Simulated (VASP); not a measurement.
# H (Cmcm) in VASP: relaxation of cell and atoms with r2SCAN

Aim: the relaxation of cell and atoms of H with r2SCAN.

Program: VASP 6.6.1. These are calculated values, not measurements. Logs are shortened: lines on timing, memory, paths and dates and some standing lists are left out, and cuts for length are marked.

**1. The cell of the first run**

The structure is orthorhombic, space group Cmcm (No. 63). The conventional cell has a = 3.297 Å, b = 5.463 Å, c = 6.314 Å, α = 90.00°, β = 90.00°, γ = 90.00°. H (site symmetry m) has 1 H at 0.74 Å within 1.0 Å.

**2. Relaxation of cell and atoms, r2SCAN**

The input, POSCAR:

```
H
1.0
    1.6485318600     -2.7316882300      0.0000000000
    1.6485318600      2.7316882300      0.0000000000
    0.0000000000      0.0000000000      6.3137686200
H
4
Direct
    0.5678085000      0.4321915000      0.9995149500
    0.4321915000      0.5678085000      0.0004850500
    0.4321915000      0.5678085000      0.4995149500
    0.5678085000      0.4321915000      0.5004850500
```

The input, INCAR.step1:

```
SYSTEM = H
PREC     = Accurate       ! precision mode
ENCUT    = 1350           ! plane-wave cutoff, eV
ISMEAR   = 0              ! smearing method
SIGMA    = 0.02           ! smearing width, eV
LREAL    = .FALSE.        ! projectors in reciprocal space
LASPH    = .TRUE.         ! aspherical terms in the spheres
NELM     = 120            ! most SCF steps
GGA      = PE             ! functional
ALGO     = Normal         ! electronic algorithm
EDIFF    = 1E-5           ! SCF threshold, eV
LWAVE    = .TRUE.         ! write WAVECAR
LCHARG   = .FALSE.        ! write CHGCAR
GGA_COMPAT= .FALSE.      
IBRION   = 2              ! ionic algorithm
ISIF     = 3              ! what is computed and relaxed
EDIFFG   = -0.005         ! ionic threshold
NELMIN   = 4            
NSW      = 100            ! ionic steps
```

The input, INCAR.step2:

```
SYSTEM = H
PREC     = Accurate       ! precision mode
ENCUT    = 1350           ! plane-wave cutoff, eV
EDIFF    = 1E-7           ! SCF threshold, eV
ISMEAR   = 0              ! smearing method
SIGMA    = 0.02           ! smearing width, eV
LREAL    = .FALSE.        ! projectors in reciprocal space
LASPH    = .TRUE.         ! aspherical terms in the spheres
NELM     = 120            ! most SCF steps
ALGO     = Normal         ! electronic algorithm
ISIF     = 3              ! what is computed and relaxed
LWAVE    = .FALSE.        ! write WAVECAR
LCHARG   = .FALSE.        ! write CHGCAR
METAGGA  = R2SCAN         ! meta-GGA
LMIXTAU  = .TRUE.       
IBRION   = 2              ! ionic algorithm
NSW      = 100            ! ionic steps
EDIFFG   = -0.01          ! ionic threshold
ISTART   = 1            
GGA_COMPAT= .FALSE.      
NELMIN   = 4
```

The input, KPOINTS:

```
regular mesh
0
G
  8 8 4
  0 0 0
```

Potentials or basis: VASP PAW PBE potentials, release 64 (H_h).

Command:

```console
$ cat potpaw_PBE.64/H_h/POTCAR > POTCAR
$ cp INCAR.step1 INCAR
$ mpirun -np 1 vasp_std > vasp.out
$ cp INCAR.step2 INCAR
$ mpirun -np 1 vasp_std > vasp.out
```

OUTCAR:

```text
SYSTEM = H
   PREC = Accurate
   ENCUT = 1350
   EDIFF = 1E-7
   ISMEAR = 0
   LREAL = .FALSE.
   LASPH = .TRUE.
   NELM = 120
   ISIF = 3
   METAGGA = R2SCAN
   IBRION = 2
   NSW = 100
   EDIFFG = -0.01
   ISTART = 1
   NELMIN = 4

 ion  position               nearest neighbor table
   1  0.568  0.432  1.000-   2 0.74
   2  0.432  0.568  0.000-   1 0.74
   3  0.432  0.568  0.500-   4 0.74
   4  0.568  0.432  0.500-   3 0.74

  LATTYP: Found a base centered orthorhombic cell.
 ALAT       =     3.2970637200
 B/A-ratio  =     1.6570430310
 C/A-ratio  =     1.9149671211

  Lattice vectors:

 A1 = (   1.6485318600,  -2.7316882300,   0.0000000000)
 A2 = (   1.6485318600,   2.7316882300,   0.0000000000)
 A3 = (   0.0000000000,   0.0000000000,   6.3137686200)

Analysis of symmetry for initial positions (statically):
=====================================================================
 Subroutine PRICEL returns:
 Original cell was already a primitive cell.

 Routine SETGRP: Setting up the symmetry group for a
 base centered orthorhombic supercell.

 Subroutine GETGRP returns: Found  8 space group operations
 (whereof  4 operations were pure point group operations)
 out of a pool of  8 trial point group operations.

The static configuration has the point symmetry C_2h.
 The point group associated with its full space group is D_2h.

Analysis of symmetry for dynamics (positions and initial velocities):
=====================================================================
 Subroutine PRICEL returns:
 Original cell was already a primitive cell.

 Routine SETGRP: Setting up the symmetry group for a
 base centered orthorhombic supercell.

 Subroutine GETGRP returns: Found  8 space group operations
 (whereof  4 operations were pure point group operations)
 out of a pool of  8 trial point group operations.

The dynamic configuration has the point symmetry C_2h.
 The point group associated with its full space group is D_2h.

 Subroutine INISYM returns: Found  8 space group operations
 (whereof  4 operations are pure point group operations),
 and found     1 'primitive' translations

----------------------------------------------------------------------------------------

                                     Primitive cell

  volume of cell :      56.8653

  direct lattice vectors                    reciprocal lattice vectors
     1.648531860 -2.731688230  0.000000000     0.303300174 -0.183036993  0.000000000
     1.648531860  2.731688230  0.000000000     0.303300174  0.183036993  0.000000000
     0.000000000  0.000000000  6.313768620     0.000000000  0.000000000  0.158384011

  length of vectors
     3.190576418  3.190576418  6.313768620     0.354250669  0.354250669  0.158384011

  position of ions in fractional coordinates (direct lattice)
     0.567808500  0.432191500  0.999514950
     0.432191500  0.567808500  0.000485050
     0.432191500  0.567808500  0.499514950
     0.567808500  0.432191500  0.500485050

  ion indices of the primitive-cell ions
   primitive index   ion index
                 1           1
                 2           2
                 3           3
                 4           4

----------------------------------------------------------------------------------------

 KPOINTS: regular mesh

Automatic generation of k-mesh.
 Grid dimensions read from file:
 generate k-points for:    8    8    4

 Generating k-lattice:

  Cartesian coordinates                     Fractional coordinates (reciprocal lattice)
     0.037912522 -0.022879624  0.000000000     0.125000000  0.000000000  0.000000000
     0.037912522  0.022879624  0.000000000     0.000000000  0.125000000  0.000000000
     0.000000000  0.000000000  0.039596003     0.000000000  0.000000000  0.250000000

  Length of vectors
     0.044281334  0.044281334  0.039596003

  Shift w.r.t. Gamma in fractional coordinates (k-lattice)
     0.000000000  0.000000000  0.000000000

 Subroutine IBZKPT returns following result:
 ===========================================

 Found     63 irreducible k-points:

 Following reciprocal coordinates:
            Coordinates               Weight
  0.000000  0.000000  0.000000      1.000000
  0.125000  0.000000  0.000000      4.000000
  0.250000  0.000000  0.000000      4.000000
  0.375000  0.000000  0.000000      4.000000
  0.500000  0.000000  0.000000      2.000000
  0.125000  0.125000  0.000000      2.000000
[... 16 lines left out ...]
  0.125000  0.000000  0.250000      8.000000
  0.250000  0.000000  0.250000      8.000000
 [... further k-points ...]
   k-points           NKPTS =     63   k-points in BZ     NKDIM =     63   number of bands    NBANDS=      6
   number of dos      NEDOS =    301   number of ions     NIONS =      4
   total plane-waves  NPLWV = 128000
   dimension x,y,z NGX =    40 NGY =   40 NGZ =   80
   dimension x,y,z NGXF=    80 NGYF=   80 NGZF=  160
   ions per type =               4
   NGX,Y,Z   is equivalent  to a cutoff of  20.84, 20.84, 21.06 a.u.
   NGXF,Y,Z  is equivalent  to a cutoff of  41.68, 41.68, 42.13 a.u.
 SYSTEM =  H
   PREC   = accura    normal or accurate (medium, high low for compatibility)
   ISTART =      1    job   : 0-new  1-cont  2-samecut
   ICHARG =      0    charge: 1-file 2-atom 10-const
   ISPIN  =      1    spin polarized calculation?
   LNONCOLLINEAR =      F non collinear calculations
   LSORBIT =      F    spin-orbit coupling
   LASPH  =      T    aspherical Exc in radial PAW
   ENCUT  = 1350.0 eV  99.22 Ry    9.96 a.u.   9.56  9.56 18.92*2*pi/ulx,y,z
   NELM   =    120;   NELMIN=  4; NELMDL=  0     # of ELM steps
   EDIFF  = 0.1E-06   stopping-criterion for ELM
   LREAL  =      F    real-space projection
   EDIFFG = -.1E-01   stopping-criterion for IOM
   NSW    =    100    number of steps for IOM
   IBRION =      2    ionic relax: 0-MD 1-quasi-New 2-CG
   NFREE  =      1    steps in history (QN), initial steepest desc. (CG)
   ISIF   =      3    stress and relaxation
   ISYM   =      2    0-nonsym 1-usesym 2-fastsym
   POTIM  = 0.5000    time-step for ionic-motion
   TEBEG  =    0.0;   TEEND  =   0.0 temperature during run
   PSTRESS=    0.0 pullay stress
   NELECT =       4.0000    total number of electrons
   NUPDOWN=      -1.0000    fix difference up-down
   EMIN   =  10.00;   EMAX   =-10.00  energy-range for DOS
   EFERMI =   0.00;   METHOD = LEGACY
   ISMEAR =     0;   SIGMA  =   0.02  broadening in eV -4-tet -1-fermi 0-gaus
   EFERMI_NEDOS =   21; number of points for ismear=-14 and -15
   IALGO  =     38    algorithm
   IMIX   =      4    mixing-type and parameters
     AMIX     =   0.40;   BMIX     =  1.00
     AMIX_MAG =   1.60;   BMIX_MAG =  1.00
  volume/ion in A,a.u.               =      14.22        95.94
  Fermi-wavevector in a.u.,A,eV,Ry     =   0.675791  1.277060  6.213693  0.456694
  Thomas-Fermi vector in A             =   1.752912
   LORBIT       =      0    0 simple, 1 ext, 2 COOP (PROOUT), +10 PAW based schemes
   METAGGA = R2SCAN    functional components
   LHFCALC =     F    Hartree Fock is set to
   AEXX    =    0.0000 exact exchange contribution
   IVDW    =     0    specifies the selected vdW correction
   LEPSILON=     F    determine dielectric tensor
   LRPA    =     F    only Hartree local field effects (RPA)
 conjugate gradient relaxation of ions
 non-spin polarized calculation
 Gauss-broadening in eV      SIGMA  =   0.02
  energy-cutoff  :     1350.00
  volume of cell :       56.87
 maximum number of plane-waves:      6448
 NGX is ok and might be reduce to    40

--------------------------------------- Ionic step        1  -------------------------------------------

 number of electron       4.0000000 magnetization

 Free energy of the ion-electron system (eV)
  ---------------------------------------------------
  ext. energy  EPLUGINS =         0.00000000
  ---------------------------------------------------
  free energy    TOTEN  =       -13.78988682 eV

  energy without entropy =      -13.78988682  energy(sigma->0) =      -13.78988682

------------------------ aborting loop because EDIFF is reached ----------------------------------------

  FORCE on cell =-STRESS in cart. coord.  units (eV):
  Direction    XX          YY          ZZ          XY          YZ          ZX
  --------------------------------------------------------------------------------------
  -------------------------------------------------------------------------------------
  Total        0.0760139      0.0905474      0.0796466      0.0000000      0.0000000      0.0000000
  in kB        2.1416900      2.5511694      2.2440394      0.0000000      0.0000000      0.0000000
  external PRESSURE =       2.3122996 kB  Pullay stress =       0.0000000 kB
[... 95 lines left out ...]
  FREE ENERGIE OF THE ION-ELECTRON SYSTEM (eV)
  ---------------------------------------------------
  free  energy   TOTEN  =       -13.7900716009 eV

  energy  without entropy=      -13.7900716009  energy(sigma->0) =      -13.79007160

[... ionic steps 4 to 8 ...]

--------------------------------------- Ionic step        9  -------------------------------------------

 number of electron       4.0000000 magnetization

------------------------ aborting loop because EDIFF is reached ----------------------------------------

  FORCE on cell =-STRESS in cart. coord.  units (eV):
  Direction    XX          YY          ZZ          XY          YZ          ZX
  --------------------------------------------------------------------------------------
  -------------------------------------------------------------------------------------
  Total        0.0607403     -0.0444925      0.0643583      0.0000000     -0.0000000      0.0000000
  in kB        1.6074543     -1.1774649      1.7032002      0.0000000     -0.0000000      0.0000000
  external PRESSURE =       0.7110632 kB  Pullay stress =       0.0000000 kB
[... 61 lines left out ...]
  energy  without entropy=      -13.7974257019  energy(sigma->0) =      -13.79742570

--------------------------------------- Ionic step       11  -------------------------------------------

 number of electron       4.0000000 magnetization

 Free energy of the ion-electron system (eV)
  ---------------------------------------------------
  ext. energy  EPLUGINS =         0.00000000
  ---------------------------------------------------
  free energy    TOTEN  =       -13.80182384 eV

  energy without entropy =      -13.80182384  energy(sigma->0) =      -13.80182384

 E-fermi :  -9.4367     XC(G=0):  -3.9805

 val. band max:       -9.5345648185   @ k =   0.5000   0.5000   0.0000
 cond. band min:       0.1101397699   @ k =   0.5000   0.5000   0.0000
 fundamental gap:      9.6447045884
 Fermi energy:        -9.4367473731

 k-point     1 :       0.0000    0.0000    0.0000
  band No.  band energies     occupation
      1     -10.7331      2.00000
      2     -10.3128      2.00000
      3       1.0587      0.00000
      4       3.1539      0.00000
      5       7.0812      0.00000
      6       7.4079      0.00000

 k-point     2 :       0.1250    0.0000    0.0000
  band No.  band energies     occupation
      1     -10.6379      2.00000
      2     -10.2316      2.00000
      3       1.3130      0.00000
      4       2.8861      0.00000
      5       6.0286      0.00000
      6       6.7618      0.00000
[... 190 lines left out ...]
 k-point    24 :       0.2500    0.0000    0.2500
  band No.  band energies     occupation
      1     -10.3437      2.00000
      2     -10.0835      2.00000
      3       2.1779      0.00000
      4       2.1971      0.00000
      5       4.5198      0.00000
      6       6.0208      0.00000

 [... further k-points ...]

------------------------ aborting loop because EDIFF is reached ----------------------------------------

  FORCE on cell =-STRESS in cart. coord.  units (eV):
  Direction    XX          YY          ZZ          XY          YZ          ZX
  --------------------------------------------------------------------------------------
  -------------------------------------------------------------------------------------
  Total        0.0288302      0.0333715      0.0313707      0.0000000      0.0000000      0.0000000
  in kB        0.6423890      0.7435774      0.6989954      0.0000000      0.0000000      0.0000000
  external PRESSURE =       0.6949873 kB  Pullay stress =       0.0000000 kB
[... 19 lines left out ...]
  FREE ENERGIE OF THE ION-ELECTRON SYSTEM (eV)
  ---------------------------------------------------
  free  energy   TOTEN  =       -13.8018238442 eV

  energy  without entropy=      -13.8018238442  energy(sigma->0) =      -13.80182384

 reached required accuracy - stopping structural energy minimisation
```

Wall time 22 min (1 thread of Intel Xeon 6975P-C (Granite Rapids), shared host); peak memory 0.42 GiB.

Results:

- Free energy: -13.8018 eV
- Relaxed volume: 17.98 Å³/atom
- Relaxed cell: a = 3.437 Å, b = 3.437 Å, c = 6.859 Å, α = 90.00°, β = 90.00°, γ = 117.45°
- Space group after relaxing (to 0.1 Å): Cmmm (No. 65)
- Energy gained by relaxing: 3.0 meV/atom
- Ionic steps: 11
- Pressure after relaxing: 0.1 GPa
- Largest force after relaxing: 0.006 eV/Å
- Band gap on the k mesh: 9.64 eV

Forces on the atoms (eV/Å):
```
H    0.000 -0.006  0.000
H    0.000  0.006  0.000
H    0.000  0.006  0.000
H    0.000 -0.006  0.000
```

The path:
| step | energy change (eV) | largest force (eV/Å) | pressure (GPa) | volume (Å³) |
| --- | --- | --- | --- | --- |
| 1 | 0.0000 | 0.0080 | 0.23 | 56.87 |
| 2 | -0.0002 | 0.0490 | 0.15 | 57.03 |
| 3 | -0.0002 | 0.0739 | 0.12 | 57.11 |
| 4 | -0.0002 | 0.0738 | 0.12 | 57.14 |
| 5 | -0.0004 | 0.0739 | 0.11 | 57.25 |
| 6 | -0.0007 | 0.0740 | 0.11 | 57.47 |
| 7 | -0.0012 | 0.0740 | 0.10 | 57.90 |
| 8 | -0.0023 | 0.0735 | 0.09 | 58.77 |
| 9 | -0.0043 | 0.0704 | 0.07 | 60.54 |
| 10 | -0.0075 | 0.0561 | 0.05 | 64.18 |
| 11 | -0.0119 | 0.0062 | 0.07 | 71.91 |

Final structure:
```
H
1.0
     1.78437   -2.93751    0.00000
     1.78437    2.93751    0.00000
     0.00000    0.00000    6.85910
H
4
Cartesian
  1.7844 -0.3705 6.8544
  1.7844 0.3705 0.0047
  1.7844 0.3705 3.4249
  1.7844 -0.3705 3.4342
```

Caveat: the volume moved by over 15 % at a fixed basis, so the end points are rough; the PAW data sets were made with another functional, which shifts forces and pressure a little. A k mesh can miss the band edges.
